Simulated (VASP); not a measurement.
Sn2Ge:

```xyz
3
Lattice="4.5668 0.0000 0.0000 -2.2834 3.9549 0.0000 0.0000 0.0000 4.2558" Properties=species:S:1:pos:R:3 pbc="T T T"
Sn    0.0000    2.6366    2.1279
Sn    0.0000    0.0000    2.1279
Ge    0.0000    2.6366    0.0000
```

The cell was generated, and may not be a known phase.

| Item | Value |
| --- | --- |
| Program | VASP 6.6.1 |
| Task | relaxation of cell and atoms |
| Functional | PBE |
| Potentials or basis | VASP PAW PBE potentials, release 64 (Sn_d, Ge_d) |
| Cutoff | 500 eV |
| k mesh | 5 × 5 × 5 |
| Occupations | gaussian, width 0.2 eV |
| Spin | no spin polarisation |

At the start: pressure 41.1 GPa; volume 25.62 Å³/atom.

Q: How do energy, volume and symmetry change on relaxing?

A: Over 10 steps the energy falls by 1531.3 meV/atom and the volume is 40.13 Å³/atom (+56.6 %); space group P-6m2 (No. 187, to 0.1 Å) before and after.

Step by step:
| step | energy change (eV) | largest force (eV/Å) | pressure (GPa) | volume (Å³) |
| --- | --- | --- | --- | --- |
| 1 | 0.0000 | 0.0000 | 41.14 | 76.86 |
| 2 | -2.8053 | 0.0000 | -6.95 | 169.33 |
| 3 | -4.5268 | 0.0000 | 0.12 | 117.95 |
| 4 | -4.5333 | 0.0000 | 0.47 | 116.62 |
| 5 | -4.5358 | 0.0000 | 1.06 | 114.56 |
| 6 | -4.5359 | 0.0000 | 0.82 | 115.40 |
| 7 | -4.5848 | 0.0000 | 0.05 | 119.33 |
| 8 | -4.5924 | 0.0000 | -0.34 | 122.00 |
| 9 | -4.5925 | 0.0000 | -0.31 | 121.72 |
| 10 | -4.5939 | 0.0000 | 0.07 | 120.40 |

Final structure:
```
CELL_PARAMETERS angstrom
5.09011 0.00000 0.00000
-2.54505 4.40816 0.00000
0.00000 0.00000 5.36607
ATOMIC_POSITIONS crystal
Sn 0.33333 0.66667 0.50000
Sn 0.00000 0.00000 0.50000
Ge 0.33333 0.66667 0.00000
```

Caveat: the volume moved by over 15 % at a fixed basis, so the end points are rough.

Timing: the PBE cell relaxation behind this (3 atoms in its input) took 3.5 min of wall time on one MPI rank of Intel Xeon 8481C. The command was `mpirun -np 1 vasp_std > vasp.out`. The host was shared with other jobs.
